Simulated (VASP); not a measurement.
# LiCrF3 (Pm-3m) in VASP: single point with PBE

Aim: the single point of LiCrF3 with PBE.

Program: VASP 6.6.1. These are calculated values, not measurements. Logs are shortened: lines on timing, memory, paths and dates and some standing lists are left out, and cuts for length are marked.

### 1 The cell of the first run

Symmetry: Pm-3m, No. 221, cubic system. The conventional cell has a = 3.669 Å, b = 3.669 Å, c = 3.669 Å, α = 90.00°, β = 90.00°, γ = 90.00°. Within 3.4 Å of Li (site symmetry m-3m) lie 12 F at 2.59 Å and 8 Cr at 3.18 Å. Within 2.4 Å of Cr (site symmetry m-3m) lie 6 F at 1.83 Å. Within 2.4 Å of F (site symmetry 4/mmm) lie 2 Cr at 1.83 Å.

### 2 Single point, PBE, collinear spin, ferromagnetic start

File INCAR:

```
SYSTEM = LiCrF3
PREC = Accurate
ENCUT = 750
EDIFF = 1E-6
ISMEAR = 0
SIGMA = 0.1
LREAL = .FALSE.
LASPH = .TRUE.
NELM = 200
ALGO = Normal
ISIF = 2
LWAVE = .FALSE.
LCHARG = .FALSE.
ISPIN = 2
MAGMOM = 0 3 0 0 0
LORBIT = 11
LMAXMIX = 4
GGA = PE
NBANDS = 30
GGA_COMPAT = .FALSE.
```

File KPOINTS:

```
Automatic mesh
0
G
  6 6 6
  0 0 0
```

File POSCAR:

```
LiCrF3
1.0
    3.6689402800      0.0000000000      0.0000000000
    0.0000000000      3.6689402800      0.0000000000
    0.0000000000      0.0000000000      3.6689402800
Li Cr F
1 1 3
Direct
    0.5000000000      0.5000000000      0.5000000000
    0.0000000000      0.0000000000      0.0000000000
    0.5000000000      0.0000000000      0.0000000000
    0.0000000000      0.5000000000      0.0000000000
    0.0000000000      0.0000000000      0.5000000000
```

Potentials or basis: VASP PAW PBE potentials, release 64 (Li_sv, Cr_pv, F).

Command:

```sh
$ cat potpaw_PBE.64/Li_sv/POTCAR potpaw_PBE.64/Cr_pv/POTCAR potpaw_PBE.64/F/POTCAR > POTCAR
$ mpirun -np 1 vasp_std > vasp.out
```

OUTCAR:

```text
SYSTEM = LiCrF3
   PREC = Accurate
   ENCUT = 750
   EDIFF = 1E-6
   ISMEAR = 0
   LREAL = .FALSE.
   LASPH = .TRUE.
   NELM = 200
   ISIF = 2
   ISPIN = 2
   LORBIT = 11
   GGA = PE

 ion  position               nearest neighbor table
   1  0.500  0.500  0.500-
   2  0.000  0.000  0.000-   3 1.83   4 1.83   5 1.83   5 1.83   4 1.83   3 1.83
   3  0.500  0.000  0.000-   2 1.83   2 1.83
   4  0.000  0.500  0.000-   2 1.83   2 1.83
   5  0.000  0.000  0.500-   2 1.83   2 1.83

  LATTYP: Found a simple cubic cell.
 ALAT       =     3.6689402800

  Lattice vectors:

 A1 = (   3.6689402800,   0.0000000000,   0.0000000000)
 A2 = (   0.0000000000,   3.6689402800,   0.0000000000)
 A3 = (   0.0000000000,   0.0000000000,   3.6689402800)

Analysis of symmetry for initial positions (statically):
=====================================================================
 Subroutine PRICEL returns:
 Original cell was already a primitive cell.

 Routine SETGRP: Setting up the symmetry group for a
 simple cubic supercell.

 Subroutine GETGRP returns: Found 48 space group operations
 (whereof 48 operations were pure point group operations)
 out of a pool of 48 trial point group operations.

The static configuration has the point symmetry O_h .

Analysis of symmetry for dynamics (positions and initial velocities):
=====================================================================
 Subroutine PRICEL returns:
 Original cell was already a primitive cell.

 Routine SETGRP: Setting up the symmetry group for a
 simple cubic supercell.

 Subroutine GETGRP returns: Found 48 space group operations
 (whereof 48 operations were pure point group operations)
 out of a pool of 48 trial point group operations.

The dynamic configuration has the point symmetry O_h .

Analysis of structural, dynamic, and magnetic symmetry:
=====================================================================
 Subroutine PRICEL returns:
 Original cell was already a primitive cell.

 Routine SETGRP: Setting up the symmetry group for a
 simple cubic supercell.

 Subroutine GETGRP returns: Found 48 space group operations
 (whereof 48 operations were pure point group operations)
 out of a pool of 48 trial point group operations.

The overall configuration has the point symmetry O_h .

 Subroutine INISYM returns: Found 48 space group operations
 (whereof 48 operations are pure point group operations),
 and found     1 'primitive' translations

----------------------------------------------------------------------------------------

                                     Primitive cell

  volume of cell :      49.3881

  direct lattice vectors                    reciprocal lattice vectors
     3.668940280  0.000000000  0.000000000     0.272558266  0.000000000  0.000000000
     0.000000000  3.668940280  0.000000000     0.000000000  0.272558266  0.000000000
     0.000000000  0.000000000  3.668940280     0.000000000  0.000000000  0.272558266

  length of vectors
     3.668940280  3.668940280  3.668940280     0.272558266  0.272558266  0.272558266

  position of ions in fractional coordinates (direct lattice)
     0.500000000  0.500000000  0.500000000
     0.000000000  0.000000000  0.000000000
     0.500000000  0.000000000  0.000000000
     0.000000000  0.500000000  0.000000000
     0.000000000  0.000000000  0.500000000

  ion indices of the primitive-cell ions
   primitive index   ion index
                 1           1
                 2           2
                 3           3
                 4           4
                 5           5

----------------------------------------------------------------------------------------

 KPOINTS: Automatic mesh

Automatic generation of k-mesh.
 Grid dimensions read from file:
 generate k-points for:    6    6    6

 Generating k-lattice:

  Cartesian coordinates                     Fractional coordinates (reciprocal lattice)
     0.045426378  0.000000000  0.000000000     0.166666667  0.000000000  0.000000000
     0.000000000  0.045426378  0.000000000     0.000000000  0.166666667  0.000000000
     0.000000000  0.000000000  0.045426378     0.000000000  0.000000000  0.166666667

  Length of vectors
     0.045426378  0.045426378  0.045426378

  Shift w.r.t. Gamma in fractional coordinates (k-lattice)
     0.000000000  0.000000000  0.000000000

 Subroutine IBZKPT returns following result:
 ===========================================

 Found     20 irreducible k-points:

 Following reciprocal coordinates:
            Coordinates               Weight
  0.000000  0.000000  0.000000      1.000000
  0.166667  0.000000  0.000000      6.000000
  0.333333  0.000000  0.000000      6.000000
  0.500000  0.000000  0.000000      3.000000
  0.166667  0.166667  0.000000     12.000000
  0.333333  0.166667  0.000000     24.000000
[... 12 lines left out ...]
  0.500000  0.500000  0.333333      6.000000
  0.500000  0.500000  0.500000      1.000000
   k-points           NKPTS =     20   k-points in BZ     NKDIM =     20   number of bands    NBANDS=     30
   number of dos      NEDOS =    301   number of ions     NIONS =      5
   total plane-waves  NPLWV =  46656
   dimension x,y,z NGX =    36 NGY =   36 NGZ =   36
   dimension x,y,z NGXF=    72 NGYF=   72 NGZF=   72
   ions per type =               1   1   3
   NGX,Y,Z   is equivalent  to a cutoff of  16.31, 16.31, 16.31 a.u.
   NGXF,Y,Z  is equivalent  to a cutoff of  32.62, 32.62, 32.62 a.u.
 SYSTEM =  LiCrF3
   PREC   = accura    normal or accurate (medium, high low for compatibility)
   ISTART =      0    job   : 0-new  1-cont  2-samecut
   ICHARG =      2    charge: 1-file 2-atom 10-const
   ISPIN  =      2    spin polarized calculation?
   LNONCOLLINEAR =      F non collinear calculations
   LSORBIT =      F    spin-orbit coupling
   LASPH  =      T    aspherical Exc in radial PAW
   ENCUT  =  750.0 eV  55.12 Ry    7.42 a.u.   8.19  8.19  8.19*2*pi/ulx,y,z
   NELM   =    200;   NELMIN=  2; NELMDL= -5     # of ELM steps
   EDIFF  = 0.1E-05   stopping-criterion for ELM
   LREAL  =      F    real-space projection
   EDIFFG = 0.1E-04   stopping-criterion for IOM
   NSW    =      0    number of steps for IOM
   IBRION =     -1    ionic relax: 0-MD 1-quasi-New 2-CG
   NFREE  =      0    steps in history (QN), initial steepest desc. (CG)
   ISIF   =      2    stress and relaxation
   ISYM   =      2    0-nonsym 1-usesym 2-fastsym
   POTIM  = 0.5000    time-step for ionic-motion
   TEBEG  =    0.0;   TEEND  =   0.0 temperature during run
   PSTRESS=    0.0 pullay stress
   NELECT =      36.0000    total number of electrons
   NUPDOWN=      -1.0000    fix difference up-down
   EMIN   =  10.00;   EMAX   =-10.00  energy-range for DOS
   EFERMI =   0.00;   METHOD = LEGACY
   ISMEAR =     0;   SIGMA  =   0.10  broadening in eV -4-tet -1-fermi 0-gaus
   EFERMI_NEDOS =   21; number of points for ismear=-14 and -15
   IALGO  =     38    algorithm
   IMIX   =      4    mixing-type and parameters
     AMIX     =   0.40;   BMIX     =  1.00
     AMIX_MAG =   1.60;   BMIX_MAG =  1.00
  volume/ion in A,a.u.               =       9.88        66.66
  Fermi-wavevector in a.u.,A,eV,Ry     =   1.473336  2.784201 29.534409  2.170718
  Thomas-Fermi vector in A             =   2.588241
   LORBIT       =     11    0 simple, 1 ext, 2 COOP (PROOUT), +10 PAW based schemes
   GGA     = PE    functional components
   LHFCALC =     F    Hartree Fock is set to
   AEXX    =    0.0000 exact exchange contribution
   IVDW    =     0    specifies the selected vdW correction
   LEPSILON=     F    determine dielectric tensor
   LRPA    =     F    only Hartree local field effects (RPA)
 spin polarized calculation
 Gauss-broadening in eV      SIGMA  =   0.10
  energy-cutoff  :      750.00
  volume of cell :       49.39
 maximum number of plane-waves:      2325
 NGX is ok and might be reduce to    36

 number of electron      35.9999997 magnetization       3.7334853

 Free energy of the ion-electron system (eV)
  ---------------------------------------------------
  ext. energy  EPLUGINS =         0.00000000
  ---------------------------------------------------
  free energy    TOTEN  =       -25.90416083 eV

  energy without entropy =      -25.89826537  energy(sigma->0) =      -25.90121310

 E-fermi :   8.2185     XC(G=0): -10.4171

 val. band max:        8.2085425650   @ k =   0.0000   0.0000   0.0000
 cond. band min:       8.2251092623   @ k =   0.1667   0.1667   0.1667
 fundamental gap:      0.0165666974
 Fermi energy:         8.2185076873

 spin component 1

 k-point     1 :       0.0000    0.0000    0.0000
  band No.  band energies     occupation
      1     -42.4080      1.00000
      2     -37.6367      1.00000
      3     -37.6367      1.00000
      4     -37.6367      1.00000
      5     -20.9497      1.00000
      6     -20.0616      1.00000
[... 649 lines left out ...]
     29      15.6552      0.00000
     30      20.0624      0.00000
 Fermi energy:         8.2185076873

 spin component 2

 k-point     1 :       0.0000    0.0000    0.0000
  band No.  band energies     occupation
      1     -42.4022      1.00000
      2     -34.1459      1.00000
      3     -34.1459      1.00000
      4     -34.1459      1.00000
      5     -20.7892      1.00000
      6     -19.9197      1.00000
[... 649 lines left out ...]
     29      17.5342      0.00000
     30      21.1103      0.00000

------------------------ aborting loop because EDIFF is reached ----------------------------------------

  FORCE on cell =-STRESS in cart. coord.  units (eV):
  Direction    XX          YY          ZZ          XY          YZ          ZX
  --------------------------------------------------------------------------------------
  -------------------------------------------------------------------------------------
  Total       14.8670154     14.8670154     14.8670154      0.0000000     -0.0000000      0.0000000
  in kB      482.2946508    482.2946508    482.2946508      0.0000000     -0.0000000      0.0000000
  external PRESSURE =     482.2946508 kB  Pullay stress =       0.0000000 kB

 VOLUME and BASIS-vectors are now :
 -----------------------------------------------------------------------------
  energy-cutoff  :      750.00
  volume of cell :       49.39
      direct lattice vectors                 reciprocal lattice vectors
     3.668940280  0.000000000  0.000000000     0.272558266  0.000000000  0.000000000
     0.000000000  3.668940280  0.000000000     0.000000000  0.272558266  0.000000000
     0.000000000  0.000000000  3.668940280     0.000000000  0.000000000  0.272558266

 POSITION                                       TOTAL-FORCE (eV/Angst)
 -----------------------------------------------------------------------------------
      1.83447      1.83447      1.83447         0.000000      0.000000      0.000000
      0.00000      0.00000      0.00000         0.000000      0.000000      0.000000
      1.83447      0.00000      0.00000         0.000000      0.000000      0.000000
      0.00000      1.83447      0.00000         0.000000      0.000000      0.000000
      0.00000      0.00000      1.83447         0.000000      0.000000      0.000000
 -----------------------------------------------------------------------------------
    total drift:                                0.000000      0.000000     -0.000000

  FREE ENERGIE OF THE ION-ELECTRON SYSTEM (eV)
  ---------------------------------------------------
  free  energy   TOTEN  =       -25.9041608256 eV

  energy  without entropy=      -25.8982653696  energy(sigma->0) =      -25.90121310

 total charge

# of ion       s       p       d       tot
------------------------------------------
    1        2.009   0.017   0.000   2.026
    2        0.290   6.396   4.507  11.193
    3        1.746   4.430   0.000   6.177
    4        1.746   4.430   0.000   6.177
    5        1.746   4.430   0.000   6.177
--------------------------------------------------
tot          7.538  19.704   4.507  31.749

 magnetization (x)

# of ion       s       p       d       tot
------------------------------------------
    1        0.001   0.001   0.000   0.002
    2        0.018   0.029   3.363   3.411
    3        0.007   0.040   0.000   0.047
    4        0.007   0.040   0.000   0.047
    5        0.007   0.040   0.000   0.047
--------------------------------------------------
tot          0.041   0.149   3.363   3.554
```

Run time: 3.5 min. Hardware: 1 thread of Intel Xeon 8481C, shared host; peak memory 0.28 GiB.

Results:

```
Free energy                                           : -25.9042 eV
Pressure                                              : 48.2 GPa
Net moment                                            : 3.73 μB per cell
Site moments                                          : Li +0.00; Cr +3.41; F +0.05 μB
Valence electrons inside the program's atomic spheres : Li 2.03; Cr 11.19; F 6.18
```

Levels at points of the mesh, in eV from the Fermi level:
Spin up:
| k point | band 18 | band 19 | band 20 | band 21 | band 22 | band 23 |
| --- | --- | --- | --- | --- | --- | --- |
| (0.00, 0.00, 0.00) | -3.36 | -3.36 | -1.15 | -0.99 | -0.99 | 4.55 |
| (0.50, 0.00, 0.00) | -2.13 | -2.13 | -0.98 | 0.32 | 1.81 | 1.98 |
| (0.50, 0.50, 0.00) | -2.11 | -1.41 | -0.21 | 2.35 | 2.84 | 2.84 |
| (0.50, 0.50, 0.50) | -1.40 | -1.40 | 2.35 | 2.35 | 2.76 | 4.55 |
Spin down:
| k point | band 13 | band 14 | band 15 | band 16 | band 17 | band 18 | band 19 | band 20 |
| --- | --- | --- | --- | --- | --- | --- | --- | --- |
| (0.00, 0.00, 0.00) | -8.88 | -8.60 | -8.60 | -8.60 | -1.00 | -0.01 | -0.01 | -0.01 |
| (0.50, 0.00, 0.00) | -9.70 | -9.15 | -8.67 | -8.67 | 0.07 | 1.10 | 1.10 | 1.15 |
| (0.50, 0.50, 0.00) | -9.66 | -9.62 | -9.62 | -8.00 | 1.22 | 1.22 | 1.93 | 2.34 |
| (0.50, 0.50, 0.50) | -11.17 | -7.98 | -7.98 | -7.98 | 2.03 | 2.03 | 2.03 | 2.85 |

Caveat: the cell stands under pressure; a cell with one magnetic atom can't hold antiferromagnetic order, which such compounds often take; semilocal functionals often make such compounds metallic where correlation or magnetic order opens a gap, which also shifts bond lengths. With open d or f shells a metallic result of PBE can be an artefact of self-interaction; +U or a hybrid may open a gap.
